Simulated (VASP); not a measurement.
# Re (Im-3m) in VASP: single point with PBE+D3(BJ)

Aim: the single point of Re with PBE+D3(BJ).

Everything below comes from runs of VASP 6.6.1. Logs are shortened: lines on timing, memory, paths and dates and some standing lists are left out, and cuts for length are marked.

## (1) The cell of the first run

The structure is cubic, space group Im-3m (No. 229). Conventional cell: a = 3.086 Å, b = 3.086 Å, c = 3.086 Å, α = 90.00°, β = 90.00°, γ = 90.00°. Re (site symmetry m-3m) has 14 Re at 2.67 to 3.09 Å within 3.5 Å.

This isn't the form of Re at room conditions, which is hcp.

## (2) Single point, PBE+D3(BJ)

INCAR reads:

```
SYSTEM = Re
  PREC = Accurate
  ENCUT = 600
  EDIFF = 1E-6
  ISMEAR = 0
  SIGMA = 0.1
  LREAL = .FALSE.
  LASPH = .TRUE.
  NELM = 120
  ALGO = Normal
  ISIF = 2
  LWAVE = .FALSE.
  LCHARG = .FALSE.
  GGA = PE
  IVDW = 12
  NBANDS = 10
  GGA_COMPAT = .FALSE.
```

KPOINTS reads:

```
regular mesh
0
G
  8 8 8
  0 0 0
```

POSCAR reads:

```
Re
1.0
   -1.5431889841      1.5431889841      1.5431889841
    1.5431889841     -1.5431889841      1.5431889841
    1.5431889841      1.5431889841     -1.5431889841
Re
1
Direct
    0.0000000000      0.0000000000      0.0000000000
```

Potentials or basis: VASP PAW PBE potentials, release 64 (Re).

Run with:

```sh
$ cat potpaw_PBE.64/Re/POTCAR > POTCAR
$ mpirun -np 1 vasp_std > vasp.out
```

OUTCAR:

```text
SYSTEM = Re
   PREC = Accurate
   ENCUT = 600
   EDIFF = 1E-6
   ISMEAR = 0
   LREAL = .FALSE.
   LASPH = .TRUE.
   NELM = 120
   ISIF = 2
   GGA = PE
   IVDW = 12
 IVDW          = 12

 ion  position               nearest neighbor table
   1  0.000  0.000  0.000-

  LATTYP: Found a body centered cubic cell.
 ALAT       =     3.0863779682

  Lattice vectors:

 A1 = (  -1.5431889841,   1.5431889841,   1.5431889841)
 A2 = (   1.5431889841,  -1.5431889841,   1.5431889841)
 A3 = (   1.5431889841,   1.5431889841,  -1.5431889841)

Analysis of symmetry for initial positions (statically):
=====================================================================
 Subroutine PRICEL returns:
 Original cell was already a primitive cell.

 Routine SETGRP: Setting up the symmetry group for a
 body centered cubic supercell.

 Subroutine GETGRP returns: Found 48 space group operations
 (whereof 48 operations were pure point group operations)
 out of a pool of 48 trial point group operations.

The static configuration has the point symmetry O_h .

Analysis of symmetry for dynamics (positions and initial velocities):
=====================================================================
 Subroutine PRICEL returns:
 Original cell was already a primitive cell.

 Routine SETGRP: Setting up the symmetry group for a
 body centered cubic supercell.

 Subroutine GETGRP returns: Found 48 space group operations
 (whereof 48 operations were pure point group operations)
 out of a pool of 48 trial point group operations.

The dynamic configuration has the point symmetry O_h .

 Subroutine INISYM returns: Found 48 space group operations
 (whereof 48 operations are pure point group operations),
 and found     1 'primitive' translations

----------------------------------------------------------------------------------------

                                     Primitive cell

  volume of cell :      14.7000

  direct lattice vectors                    reciprocal lattice vectors
    -1.543188984  1.543188984  1.543188984     0.000000000  0.324004386  0.324004386
     1.543188984 -1.543188984  1.543188984     0.324004386  0.000000000  0.324004386
     1.543188984  1.543188984 -1.543188984     0.324004386  0.324004386  0.000000000

  length of vectors
     2.672881726  2.672881726  2.672881726     0.458211398  0.458211398  0.458211398

  position of ions in fractional coordinates (direct lattice)
     0.000000000  0.000000000  0.000000000

  ion indices of the primitive-cell ions
   primitive index   ion index
                 1           1

----------------------------------------------------------------------------------------

 KPOINTS: regular mesh

Automatic generation of k-mesh.
 Grid dimensions read from file:
 generate k-points for:    8    8    8

 Generating k-lattice:

  Cartesian coordinates                     Fractional coordinates (reciprocal lattice)
     0.000000000  0.040500548  0.040500548     0.125000000  0.000000000  0.000000000
     0.040500548  0.000000000  0.040500548     0.000000000  0.125000000  0.000000000
     0.040500548  0.040500548  0.000000000     0.000000000  0.000000000  0.125000000

  Length of vectors
     0.057276425  0.057276425  0.057276425

  Shift w.r.t. Gamma in fractional coordinates (k-lattice)
     0.000000000  0.000000000  0.000000000

 Subroutine IBZKPT returns following result:
 ===========================================

 Found     29 irreducible k-points:

 Following reciprocal coordinates:
            Coordinates               Weight
  0.000000  0.000000  0.000000      1.000000
  0.125000  0.000000  0.000000     12.000000
  0.250000  0.000000  0.000000     12.000000
  0.375000  0.000000  0.000000     12.000000
  0.500000  0.000000  0.000000      6.000000
  0.125000  0.125000  0.000000     24.000000
[... 16 lines left out ...]
 -0.250000  0.250000  0.250000      6.000000
 -0.375000  0.375000  0.250000     24.000000
 [... further k-points ...]
   k-points           NKPTS =     29   k-points in BZ     NKDIM =     29   number of bands    NBANDS=     10
   number of dos      NEDOS =    301   number of ions     NIONS =      1
   total plane-waves  NPLWV =  13824
   dimension x,y,z NGX =    24 NGY =   24 NGZ =   24
   dimension x,y,z NGXF=    48 NGYF=   48 NGZF=   48
   ions per type =               1
   NGX,Y,Z   is equivalent  to a cutoff of  14.93, 14.93, 14.93 a.u.
   NGXF,Y,Z  is equivalent  to a cutoff of  29.85, 29.85, 29.85 a.u.
 SYSTEM =  Re
   PREC   = accura    normal or accurate (medium, high low for compatibility)
   ISTART =      0    job   : 0-new  1-cont  2-samecut
   ICHARG =      2    charge: 1-file 2-atom 10-const
   ISPIN  =      1    spin polarized calculation?
   LNONCOLLINEAR =      F non collinear calculations
   LSORBIT =      F    spin-orbit coupling
   LASPH  =      T    aspherical Exc in radial PAW
   ENCUT  =  600.0 eV  44.10 Ry    6.64 a.u.   5.34  5.34  5.34*2*pi/ulx,y,z
   NELM   =    120;   NELMIN=  2; NELMDL= -5     # of ELM steps
   EDIFF  = 0.1E-05   stopping-criterion for ELM
   LREAL  =      F    real-space projection
   EDIFFG = 0.1E-04   stopping-criterion for IOM
   NSW    =      0    number of steps for IOM
   IBRION =     -1    ionic relax: 0-MD 1-quasi-New 2-CG
   NFREE  =      0    steps in history (QN), initial steepest desc. (CG)
   ISIF   =      2    stress and relaxation
   ISYM   =      2    0-nonsym 1-usesym 2-fastsym
   POTIM  = 0.5000    time-step for ionic-motion
   TEBEG  =    0.0;   TEEND  =   0.0 temperature during run
   PSTRESS=    0.0 pullay stress
   NELECT =       7.0000    total number of electrons
   NUPDOWN=      -1.0000    fix difference up-down
   EMIN   =  10.00;   EMAX   =-10.00  energy-range for DOS
   EFERMI =   0.00;   METHOD = LEGACY
   ISMEAR =     0;   SIGMA  =   0.10  broadening in eV -4-tet -1-fermi 0-gaus
   EFERMI_NEDOS =   21; number of points for ismear=-14 and -15
   IALGO  =     38    algorithm
   IMIX   =      4    mixing-type and parameters
     AMIX     =   0.40;   BMIX     =  1.00
     AMIX_MAG =   1.60;   BMIX_MAG =  1.00
  volume/ion in A,a.u.               =      14.70        99.20
  Fermi-wavevector in a.u.,A,eV,Ry     =   1.278405  2.415835 22.236258  1.634319
  Thomas-Fermi vector in A             =   2.410949
   LORBIT       =      0    0 simple, 1 ext, 2 COOP (PROOUT), +10 PAW based schemes
   GGA     = PE    functional components
   LHFCALC =     F    Hartree Fock is set to
   AEXX    =    0.0000 exact exchange contribution
   IVDW    =    12    specifies the selected vdW correction
   LEPSILON=     F    determine dielectric tensor
   LRPA    =     F    only Hartree local field effects (RPA)
 non-spin polarized calculation
 Gauss-broadening in eV      SIGMA  =   0.10
  energy-cutoff  :      600.00
  volume of cell :       14.70
 maximum number of plane-waves:       496
 NGX is ok and might be reduce to    24

 number of electron       7.0000000 magnetization

 Free energy of the ion-electron system (eV)
  ---------------------------------------------------
  ext. energy  EPLUGINS =         0.00000000
  ---------------------------------------------------
  free energy    TOTEN  =       -12.11755392 eV

  energy without entropy =      -12.11272459  energy(sigma->0) =      -12.11513926

 E-fermi :   8.7876     XC(G=0): -13.7348

 val. band max:        8.7405905367   @ k =  -0.2500   0.2500   0.2500
 cond. band min:       8.8053022697   @ k =   0.5000   0.0000   0.0000
 fundamental gap:      0.0647117330
 Fermi energy:         8.7876387260

 k-point     1 :       0.0000    0.0000    0.0000
  band No.  band energies     occupation
      1      -1.9672      2.00000
      2       6.1130      2.00000
      3       6.1130      2.00000
      4       6.1130      2.00000
      5       9.6041      0.00000
      6       9.6041      0.00000
      7      24.3885      0.00000
      8      24.3885      0.00000
      9      24.3885      0.00000
     10      36.5492      0.00000

 k-point     2 :       0.1250    0.0000    0.0000
  band No.  band energies     occupation
      1      -1.2230      2.00000
      2       5.7072      2.00000
      3       6.0074      2.00000
      4       6.8490      2.00000
      5       9.1075      0.00001
      6       9.6327      0.00000
      7      24.8686      0.00000
      8      25.6512      0.00000
      9      25.7781      0.00000
     10      32.6708      0.00000

 k-point     3 :       0.2500    0.0000    0.0000
  band No.  band energies     occupation
      1       0.4829      2.00000
      2       4.8481      2.00000
      3       5.6902      2.00000
      4       8.9115      0.07978
      5       8.9921      0.00383
      6       9.8094      0.00000
      7      24.2199      0.00000
      8      25.3751      0.00000
      9      29.0044      0.00000
     10      31.7098      0.00000

 k-point     4 :       0.3750    0.0000    0.0000
  band No.  band energies     occupation
      1       1.3284      2.00000
      2       4.1121      2.00000
      3       6.9544      2.00000
      4       9.5176      0.00000
      5      10.1698      0.00000
      6      11.7104      0.00000
      7      21.2502      0.00000
      8      21.8782      0.00000
      9      28.5697      0.00000
     10      33.5889      0.00000
[... 222 lines left out ...]
 k-point    22 :       0.2500    0.2500    0.2500
  band No.  band energies     occupation
      1       4.5765      2.00000
      2       4.5765      2.00000
      3       4.5765      2.00000
      4      10.5427      0.00000
      5      10.5427      0.00000
      6      15.0704      0.00000
      7      20.4737      0.00000
      8      20.4737      0.00000
      9      20.4737      0.00000
     10      36.0986      0.00000

 k-point    23 :      -0.2500    0.2500    0.2500
  band No.  band energies     occupation
      1       2.5197      2.00000
      2       4.7266      2.00000
      3       6.9373      2.00000
      4       6.9373      2.00000
      5       8.7406      1.49418
      6      10.9729      0.00000
      7      23.6623      0.00000
      8      28.1948      0.00000
      9      28.1948      0.00000
     10      28.8873      0.00000

 k-point    24 :      -0.3750    0.3750    0.2500
  band No.  band energies     occupation
      1       3.0532      2.00000
      2       3.7445      2.00000
      3       6.9417      2.00000
      4       7.7963      2.00000
      5      11.0946      0.00000
      6      12.2271      0.00000
      7      22.0784      0.00000
      8      24.7474      0.00000
      9      26.2357      0.00000
     10      29.9067      0.00000

 [... further k-points ...]

------------------------ aborting loop because EDIFF is reached ----------------------------------------

 Edisp (eV)   -0.65604

 E8    (eV) :    -0.3304

  FORCE on cell =-STRESS in cart. coord.  units (eV):
  Direction    XX          YY          ZZ          XY          YZ          ZX
  --------------------------------------------------------------------------------------
  -------------------------------------------------------------------------------------
  Total       0.18216     0.18216     0.18216     0.00000    -0.00000    -0.00000
  in kB      19.85439    19.85439    19.85439     0.00000    -0.00000    -0.00000
  external pressure =       19.85 kB  Pullay stress =        0.00 kB

 VOLUME and BASIS-vectors are now :
 -----------------------------------------------------------------------------
  energy-cutoff  :      600.00
  volume of cell :       14.70
      direct lattice vectors                 reciprocal lattice vectors
    -1.543188984  1.543188984  1.543188984     0.000000000  0.324004386  0.324004386
     1.543188984 -1.543188984  1.543188984     0.324004386  0.000000000  0.324004386
     1.543188984  1.543188984 -1.543188984     0.324004386  0.324004386  0.000000000

 POSITION                                       TOTAL-FORCE (eV/Angst)
 -----------------------------------------------------------------------------------
      0.00000      0.00000      0.00000        -0.000000      0.000000      0.000000
 -----------------------------------------------------------------------------------
    total drift:                               -0.000000      0.000000      0.000000

  FREE ENERGIE OF THE ION-ELECTRON SYSTEM (eV)
  ---------------------------------------------------
  free  energy   TOTEN  =       -12.7735981699 eV

  energy  without entropy=      -12.7687688419  energy(sigma->0) =      -12.77118351
```

Run time: 11 s. Hardware: 1 thread of AMD EPYC (Zen 3), shared host; peak memory 0.12 GiB.

Results:

* Free energy: -12.7736 eV
* Pressure: 2.0 GPa
* Band gap on the k mesh: zero (an odd number of electrons rules out a gap without spin polarisation)
* Dispersion energy per atom: -0.656 eV

Levels at points of the mesh, in eV from the Fermi level:
```
           k point  band 1  band 2  band 3  band 4  band 5  band 6  band 7  band 8
(0.00, 0.00, 0.00)  -10.75   -2.67   -2.67   -2.67    0.82    0.82   15.60   15.60
(0.50, 0.00, 0.00)   -7.51   -4.95    0.02    0.71    1.61    4.58   10.15   12.02
(0.50, 0.50, 0.50)   -7.13   -7.13    3.63    3.63    3.63    8.05    8.05    8.05
```

Caveat: spin-orbit coupling is left out, which moves the levels of the heavy elements.

The gap in the log of VASP goes by the Fermi energy; the results here count the filled bands.